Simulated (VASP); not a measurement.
# ZnO in VASP: single point with PBE+D3(BJ)

Aim: the single point of ZnO with PBE+D3(BJ).

Everything below comes from runs of VASP 6.6.1. Logs are shortened: lines on timing, memory, paths and dates and some standing lists are left out, and cuts for length are marked.

## (1) The cell of the first run

The cell holds a slab with vacuum, 72 atoms: a = 9.750 Å, b = 10.414 Å, c = 22.067 Å, α = 90.00°, β = 90.00°, γ = 90.00°.

## (2) Single point, PBE+D3(BJ)

INCAR reads:

```
PREC = Accurate
ENCUT = 520
EDIFF = 1E-6
ISMEAR = 0
SIGMA = 0.03
LREAL = Auto
LASPH = True
NELM = 120
ALGO = Normal
ISIF = 2
LWAVE = False
LCHARG = False
GGA = PE
IVDW = 12
NBANDS = 366
GGA_COMPAT = False
NELMDL = -8
```

KPOINTS reads:

```
regular mesh
0
Gamma
  1 1 1
```

POSCAR reads:

```
ZnO
1.0
    9.7500000000      0.0000000000      0.0000000000
    0.0000000000     10.4140000000      0.0000000000
    0.0000000000      0.0000000000     22.0673593120
Zn O
36 36
Direct
    0.1666666700      0.0000000000      0.1132895000
    0.0000000000      0.2500000000      0.1558045100
    0.0001613200      0.0016390400      0.2429194000
    0.1667947800      0.2531852600      0.2822874300
    0.1670036900      0.0030202600      0.3745814600
    0.0003200200      0.2713582100      0.3987704500
    0.1666666700      0.5000000000      0.1132895000
    0.0000000000      0.7500000000      0.1558045100
   -0.0000291000      0.5017132200      0.2428930700
    0.1666476700      0.7530378900      0.2823334600
    0.1665106400      0.5029623800      0.3745865600
   -0.0000465300      0.7718008500      0.3988193700
    0.5000000000      0.0000000000      0.1132895000
    0.3333333300      0.2500000000      0.1558045100
    0.3334169900      0.0016655200      0.2429241600
    0.5001008200      0.2530229500      0.2823189100
    0.5002908600      0.0029729600      0.3745658900
    0.3336661900      0.2716350800      0.3987790900
    0.5000000000      0.5000000000      0.1132895000
    0.3333333300      0.7500000000      0.1558045100
    0.3333203600      0.5016731400      0.2429297700
    0.5000188200      0.7531793000      0.2822598500
    0.4999092900      0.5030733100      0.3745417500
    0.3332352400      0.7714988700      0.3987673100
    0.8333333300      0.0000000000      0.1132895000
    0.6666666700      0.2500000000      0.1558045100
    0.6667883100      0.0017135800      0.2428843400
    0.8334851700      0.2531083500      0.2823319500
    0.8334722500      0.0029844400      0.3745328200
    0.6668929900      0.2718071700      0.3987921400
    0.8333333300      0.5000000000      0.1132895000
    0.6666666700      0.7500000000      0.1558045100
    0.6666237200      0.5016048800      0.2429162500
    0.8332873300      0.7531061800      0.2823075900
    0.8333643400      0.5029846500      0.3745413300
    0.6666156400      0.7714320100      0.3987899700
    0.1666666700      0.1885000000      0.1132895000
    0.0000000000      0.4385000000      0.1558045100
    0.0001185300      0.1912969100      0.2428447800
    0.1666286700      0.4430606300      0.2850445900
    0.1669924900      0.1931475100      0.3702835500
   -0.0000999000      0.4471426100      0.4136224400
    0.1666666700      0.6885000000      0.1132895000
    0.0000000000      0.9385000000      0.1558045100
   -0.0000093200      0.6913353300      0.2428397400
    0.1667895700      0.9429719100      0.2850710800
    0.1665281300      0.6931238900      0.3703469000
    0.0002390400      0.9475964300      0.4136164000
    0.5000000000      0.1885000000      0.1132895000
    0.3333333300      0.4385000000      0.1558045100
    0.3334204300      0.1913024500      0.2428379200
    0.4999778800      0.4429492600      0.2850454300
    0.5003002900      0.1931563300      0.3703236700
    0.3332517500      0.4474103300      0.4135946300
    0.5000000000      0.6885000000      0.1132895000
    0.3333333300      0.9385000000      0.1558045100
    0.3333471400      0.6913200800      0.2428432500
    0.5001350700      0.9430666100      0.2850318200
    0.4999566700      0.6931852600      0.3702569600
    0.3336410200      0.9472834500      0.4136235200
    0.8333333300      0.1885000000      0.1132895000
    0.6666666700      0.4385000000      0.1558045100
    0.6667967700      0.1913576300      0.2428427400
    0.8333269500      0.4430171400      0.2850238500
    0.8334482600      0.1931555100      0.3703204200
    0.6666219100      0.4475809500      0.4136404000
    0.8333333300      0.6885000000      0.1132895000
    0.6666666700      0.9385000000      0.1558045100
    0.6666756300      0.6912693400      0.2428371400
    0.8334448600      0.9430159200      0.2850120800
    0.8334271900      0.6931623300      0.3703152200
    0.6669254800      0.9472236900      0.4136313500
```

Potentials or basis: VASP PAW PBE potentials, release 64 (Zn, O).

On the command line:

```bash
cat potpaw_PBE.64/Zn/POTCAR potpaw_PBE.64/O/POTCAR > POTCAR
mpirun -np 1 vasp_gam > vasp.out
```

OUTCAR:

```text
PREC = Accurate
   ENCUT = 520
   EDIFF = 1E-6
   ISMEAR = 0
   LREAL = Auto
   LASPH = True
   NELM = 120
   ISIF = 2
   GGA = PE
   IVDW = 12
   NELMDL = -8
 IVDW          = 12

 ion  position               nearest neighbor table
   1  0.167  0.000  0.113-  37 1.96  56 1.98  44 1.98
   2  0.000  0.250  0.156-  38 1.96  37 1.98  61 1.98  39 2.02
   3  0.000  0.002  0.243-  70 1.97  46 1.97  39 1.98  44 2.03
   4  0.167  0.253  0.282-  51 1.95  39 1.95  40 1.98  41 2.04   6 3.05
   5  0.167  0.003  0.375-  48 1.93  60 1.93  41 1.98  46 2.07  24 2.95  12 2.96
   6  0.000  0.271  0.399-  42 1.86  41 1.92  65 1.92  11 2.95  35 2.96   4 3.05  28 3.05
   7  0.167  0.500  0.113-  43 1.96  50 1.98  38 1.98
   8  0.000  0.750  0.156-  44 1.96  43 1.98  67 1.98  45 2.02
   9  1.000  0.502  0.243-  64 1.97  40 1.97  45 1.97  38 2.03
  10  0.167  0.753  0.282-  45 1.95  57 1.95  46 1.98  47 2.04  24 3.05  12 3.05
  11  0.167  0.503  0.375-  54 1.93  42 1.93  47 1.98  40 2.07   6 2.95  18 2.96
  12  1.000  0.772  0.399-  48 1.86  71 1.92  47 1.92  29 2.95   5 2.96  10 3.05  34 3.05
  13  0.500  0.000  0.113-  49 1.96  56 1.98  68 1.98
  14  0.333  0.250  0.156-  50 1.96  37 1.98  49 1.98  51 2.02
  15  0.333  0.002  0.243-  46 1.97  58 1.97  51 1.97  56 2.03
  16  0.500  0.253  0.282-  63 1.95  51 1.95  52 1.98  53 2.04  18 3.05  30 3.05
  17  0.500  0.003  0.375-  60 1.93  72 1.93  53 1.98  58 2.07  36 2.95  24 2.96
  18  0.334  0.272  0.399-  54 1.86  53 1.92  41 1.92  23 2.95  11 2.96  16 3.05
  19  0.500  0.500  0.113-  55 1.96  50 1.98  62 1.98
  20  0.333  0.750  0.156-  56 1.96  43 1.98  55 1.98  57 2.02
  21  0.333  0.502  0.243-  40 1.97  52 1.97  57 1.97  50 2.03
  22  0.500  0.753  0.282-  57 1.95  69 1.95  58 1.98  59 2.04  36 3.05
  23  0.500  0.503  0.375-  54 1.93  66 1.93  59 1.98  52 2.07  18 2.95  30 2.96
  24  0.333  0.771  0.399-  60 1.86  47 1.92  59 1.92   5 2.95  17 2.96  10 3.05
  25  0.833  0.000  0.113-  61 1.96  68 1.98  44 1.98
  26  0.667  0.250  0.156-  62 1.96  61 1.98  49 1.98  63 2.02
  27  0.667  0.002  0.243-  70 1.97  58 1.97  63 1.97  68 2.03
  28  0.833  0.253  0.282-  39 1.95  63 1.95  64 1.98  65 2.04  30 3.05   6 3.05
  29  0.833  0.003  0.375-  72 1.93  48 1.93  65 1.98  70 2.07  12 2.95  36 2.96
  30  0.667  0.272  0.399-  66 1.86  65 1.92  53 1.92  35 2.95  23 2.96  28 3.05  16 3.05
  31  0.833  0.500  0.113-  67 1.96  62 1.98  38 1.98
  32  0.667  0.750  0.156-  68 1.96  67 1.98  55 1.98  69 2.02
  33  0.667  0.502  0.243-  52 1.97  64 1.97  69 1.98  62 2.03
  34  0.833  0.753  0.282-  69 1.95  45 1.95  70 1.98  71 2.04  36 3.05  12 3.05
  35  0.833  0.503  0.375-  42 1.93  66 1.93  71 1.98  64 2.07  30 2.95   6 2.96
  36  0.667  0.771  0.399-  72 1.86  59 1.92  71 1.92  17 2.95  29 2.96  34 3.05  22 3.05
  37  0.167  0.188  0.113-   1 1.96  14 1.98   2 1.98
  38  0.000  0.438  0.156-   2 1.96   7 1.98  31 1.98   9 2.03
  39  0.000  0.191  0.243-  28 1.95   4 1.95   3 1.98   2 2.02
[... 19 lines left out ...]
  59  0.500  0.693  0.370-  36 1.92  24 1.92  23 1.98  22 2.04
  60  0.334  0.947  0.414-  24 1.86   5 1.93  17 1.93
  61  0.833  0.188  0.113-  25 1.96  26 1.98   2 1.98
  62  0.667  0.438  0.156-  26 1.96  31 1.98  19 1.98  33 2.03
  63  0.667  0.191  0.243-  16 1.95  28 1.95  27 1.97  26 2.02
  64  0.833  0.443  0.285-  33 1.97   9 1.97  28 1.98  35 2.07
  65  0.833  0.193  0.370-  30 1.92   6 1.92  29 1.98  28 2.04
  66  0.667  0.448  0.414-  30 1.86  35 1.93  23 1.93
  67  0.833  0.688  0.113-  31 1.96  32 1.98   8 1.98
  68  0.667  0.938  0.156-  32 1.96  25 1.98  13 1.98  27 2.03
  69  0.667  0.691  0.243-  34 1.95  22 1.95  33 1.98  32 2.02
  70  0.833  0.943  0.285-   3 1.97  27 1.97  34 1.98  29 2.07
  71  0.833  0.693  0.370-  12 1.92  36 1.92  35 1.98  34 2.04
  72  0.667  0.947  0.414-  36 1.86  29 1.93  17 1.93

  LATTYP: Found a simple orthorhombic cell.
 ALAT       =     9.7500000000
 B/A-ratio  =     1.0681025641
 C/A-ratio  =     2.2633189038

  Lattice vectors:

 A1 = (   9.7500000000,   0.0000000000,   0.0000000000)
 A2 = (   0.0000000000,  10.4140000000,   0.0000000000)
 A3 = (   0.0000000000,   0.0000000000,  22.0673593120)

Analysis of symmetry for initial positions (statically):
=====================================================================
 Subroutine PRICEL returns:
 Original cell was already a primitive cell.

 Routine SETGRP: Setting up the symmetry group for a
 simple orthorhombic supercell.

 Subroutine GETGRP returns: Found  1 space group operations
[... 208 lines left out ...]
 ===========================================

 Found      1 irreducible k-points:

 Following reciprocal coordinates:
            Coordinates               Weight
  0.000000  0.000000  0.000000      1.000000
   k-points           NKPTS =      1   k-points in BZ     NKDIM =      1   number of bands    NBANDS=    366
   number of dos      NEDOS =    301   number of ions     NIONS =     72
   total plane-waves  NPLWV = ******
   dimension x,y,z NGX =    80 NGY =   80 NGZ =  168
   dimension x,y,z NGXF=   160 NGYF=  160 NGZF=  336
   ions per type =              36  36
   NGX,Y,Z   is equivalent  to a cutoff of  13.64, 12.77, 12.66 a.u.
   NGXF,Y,Z  is equivalent  to a cutoff of  27.28, 25.54, 25.31 a.u.
 SYSTEM =  unknown system
   PREC   = accura    normal or accurate (medium, high low for compatibility)
   ISTART =      0    job   : 0-new  1-cont  2-samecut
   ICHARG =      2    charge: 1-file 2-atom 10-const
   ISPIN  =      1    spin polarized calculation?
   LNONCOLLINEAR =      F non collinear calculations
   LSORBIT =      F    spin-orbit coupling
   LASPH  =      T    aspherical Exc in radial PAW
   ENCUT  =  520.0 eV  38.22 Ry    6.18 a.u.  18.13 19.36 41.03*2*pi/ulx,y,z
   NELM   =    120;   NELMIN=  2; NELMDL= -8     # of ELM steps
   EDIFF  = 0.1E-05   stopping-criterion for ELM
   LREAL  =      T    real-space projection
   EDIFFG = 0.1E-04   stopping-criterion for IOM
   NSW    =      0    number of steps for IOM
   IBRION =     -1    ionic relax: 0-MD 1-quasi-New 2-CG
   NFREE  =      0    steps in history (QN), initial steepest desc. (CG)
   ISIF   =      2    stress and relaxation
   ISYM   =      2    0-nonsym 1-usesym 2-fastsym
   POTIM  = 0.5000    time-step for ionic-motion
   TEBEG  =    0.0;   TEEND  =   0.0 temperature during run
   PSTRESS=    0.0 pullay stress
   NELECT =     648.0000    total number of electrons
   NUPDOWN=      -1.0000    fix difference up-down
   EMIN   =  10.00;   EMAX   =-10.00  energy-range for DOS
   EFERMI =   0.00;   METHOD = LEGACY
   ISMEAR =     0;   SIGMA  =   0.03  broadening in eV -4-tet -1-fermi 0-gaus
   EFERMI_NEDOS =   21; number of points for ismear=-14 and -15
   IALGO  =     38    algorithm
   IMIX   =      4    mixing-type and parameters
     AMIX     =   0.40;   BMIX     =  1.00
     AMIX_MAG =   1.60;   BMIX_MAG =  1.00
  volume/ion in A,a.u.               =      31.12       210.01
  Fermi-wavevector in a.u.,A,eV,Ry     =   1.082619  2.045853 15.946898  1.172064
  Thomas-Fermi vector in A             =   2.218665
   LORBIT       =      0    0 simple, 1 ext, 2 COOP (PROOUT), +10 PAW based schemes
   GGA     = PE    functional components
   LHFCALC =     F    Hartree Fock is set to
   AEXX    =    0.0000 exact exchange contribution
   IVDW    =    12    specifies the selected vdW correction
   LEPSILON=     F    determine dielectric tensor
   LRPA    =     F    only Hartree local field effects (RPA)
 non-spin polarized calculation
 Gauss-broadening in eV      SIGMA  =   0.03
  energy-cutoff  :      520.00
  volume of cell :     2240.64
 maximum number of plane-waves:     30177
 NGX is ok and might be reduce to    80
   NGX = 37   NGY = 39   NGZ = 83

 number of electron     648.0000098 magnetization

 Free energy of the ion-electron system (eV)
  ---------------------------------------------------
  ext. energy  EPLUGINS =         0.00000000
  ---------------------------------------------------
  free energy    TOTEN  =      -307.27988817 eV

  energy without entropy =     -307.27988817  energy(sigma->0) =     -307.27988817

 E-fermi :  -2.5766     XC(G=0):  -4.7728

 val. band max:       -2.7395620039   @ k =   0.0000   0.0000   0.0000
 cond. band min:      -2.0519956756   @ k =   0.0000   0.0000   0.0000
 fundamental gap:      0.6875663284
 Fermi energy:        -2.5765747974

 k-point     1 :       0.0000    0.0000    0.0000
  band No.  band energies     occupation
      1     -21.0860      2.00000
      2     -20.9422      2.00000
      3     -20.8700      2.00000
      4     -20.8037      2.00000
      5     -20.8021      2.00000
      6     -20.7917      2.00000
[... 328 lines left out ...]
    335       0.9300      0.00000
    336       1.1149      0.00000
 [bands above 336 left out]

------------------------ aborting loop because EDIFF is reached ----------------------------------------

 Edisp (eV)  -12.27077

 E8    (eV) :    -4.7959

  FORCE on cell =-STRESS in cart. coord.  units (eV):
  Direction    XX          YY          ZZ          XY          YZ          ZX
  --------------------------------------------------------------------------------------
  -------------------------------------------------------------------------------------
  Total      18.99602     9.47724    -4.23407    -0.00040    -3.14853    -0.02942
  in kB      13.58315     6.77673    -3.02758    -0.00029    -2.25137    -0.02104
  external pressure =        5.78 kB  Pullay stress =        0.00 kB

 VOLUME and BASIS-vectors are now :
 -----------------------------------------------------------------------------
  energy-cutoff  :      520.00
  volume of cell :     2240.64
      direct lattice vectors                 reciprocal lattice vectors
     9.750000000  0.000000000  0.000000000     0.102564103  0.000000000  0.000000000
     0.000000000 10.414000000  0.000000000     0.000000000  0.096024582  0.000000000
     0.000000000  0.000000000 22.067359312     0.000000000  0.000000000  0.045315798

 POSITION                                       TOTAL-FORCE (eV/Angst)
 -----------------------------------------------------------------------------------
      1.62500      0.00000      2.50000        -0.000207      1.134685      1.078250
      0.00000      2.60350      3.43819        -0.000123     -0.815076     -0.657185
      0.00157      0.01707      5.36059        -0.000075      0.005341     -0.020351
      1.62625      2.63667      6.22934        -0.003102      0.003049      0.028494
      1.62829      0.03145      8.26602        -0.000118     -0.000143     -0.023838
      0.00312      2.82592      8.79981        -0.008265     -0.037418      0.025399
[... 64 lines left out ...]
      8.12592      7.21859      8.17188        -0.003988     -0.051364     -0.010450
      6.50252      9.86439      9.12775        -0.003196      0.074097      0.088006
 -----------------------------------------------------------------------------------
    total drift:                               -0.004956      0.035224      0.032808

  FREE ENERGIE OF THE ION-ELECTRON SYSTEM (eV)
  ---------------------------------------------------
  free  energy   TOTEN  =      -319.5506569386 eV

  energy  without entropy=     -319.5506569386  energy(sigma->0) =     -319.55065694
```

It took 86 min on 1 thread of Intel Xeon 8259CL, shared host; peak memory 1.8 GiB.

What came out:

* Free energy: -319.5507 eV
* Largest force: 1.565 eV/Å
* Band gap on the k mesh: 0.69 eV
* Dispersion energy per atom: -0.170 eV

Forces on the atoms (eV/Å):
```
Zn   0.000  1.135  1.078
Zn   0.000 -0.815 -0.657
Zn   0.000  0.005 -0.020
Zn  -0.003  0.003  0.028
Zn   0.000  0.000 -0.024
Zn  -0.008 -0.037  0.025
Zn   0.000  1.135  1.078
Zn   0.000 -0.814 -0.659
Zn   0.001  0.002 -0.019
Zn   0.001  0.008  0.027
Zn  -0.001  0.001 -0.023
Zn  -0.001 -0.040  0.023
Zn  -0.001  1.135  1.078
Zn   0.000 -0.814 -0.658
Zn   0.000  0.005 -0.022
Zn   0.001  0.007  0.028
Zn   0.001  0.000 -0.019
Zn  -0.003 -0.042  0.023
Zn   0.000  1.134  1.078
Zn  -0.001 -0.814 -0.658
Zn   0.002  0.006 -0.023
Zn   0.001  0.004  0.032
Zn   0.004 -0.003 -0.021
Zn   0.003 -0.038  0.025
Zn   0.001  1.135  1.078
Zn   0.001 -0.814 -0.657
Zn  -0.001  0.007 -0.019
Zn  -0.002  0.005  0.025
Zn  -0.001  0.003 -0.022
Zn   0.002 -0.042  0.024
Zn   0.000  1.135  1.078
Zn   0.001 -0.815 -0.657
Zn   0.000  0.008 -0.022
Zn   0.004  0.006  0.029
Zn   0.001  0.003 -0.021
Zn   0.005 -0.038  0.024
O    0.001 -0.518  0.089
O    0.000  0.180 -0.599
O    0.002  0.004 -0.015
O    0.001  0.020  0.021
O    0.007 -0.052 -0.010
O    0.003  0.079  0.090
O    0.001 -0.519  0.089
O    0.001  0.181 -0.598
O    0.000  0.004 -0.015
O    0.002  0.017  0.020
O    0.005 -0.051 -0.011
O   -0.003  0.073  0.090
O    0.001 -0.520  0.089
O    0.000  0.182 -0.600
O   -0.001  0.002 -0.018
O   -0.001  0.024  0.022
O   -0.004 -0.052 -0.014
O    0.002  0.073  0.092
O    0.000 -0.519  0.089
O    0.001  0.182 -0.600
O   -0.005  0.001 -0.019
O   -0.001  0.023  0.022
O   -0.001 -0.051 -0.016
O   -0.005  0.075  0.090
O    0.000 -0.519  0.089
O   -0.001  0.182 -0.603
O    0.002  0.001 -0.020
O    0.000  0.019  0.023
O   -0.002 -0.051 -0.011
O   -0.001  0.071  0.088
O   -0.001 -0.519  0.089
O    0.000  0.181 -0.603
O    0.001  0.001 -0.020
O   -0.003  0.019  0.023
O   -0.004 -0.051 -0.010
O   -0.003  0.074  0.088
```

Caveat: the k points lie up to 0.64 Å⁻¹ apart.
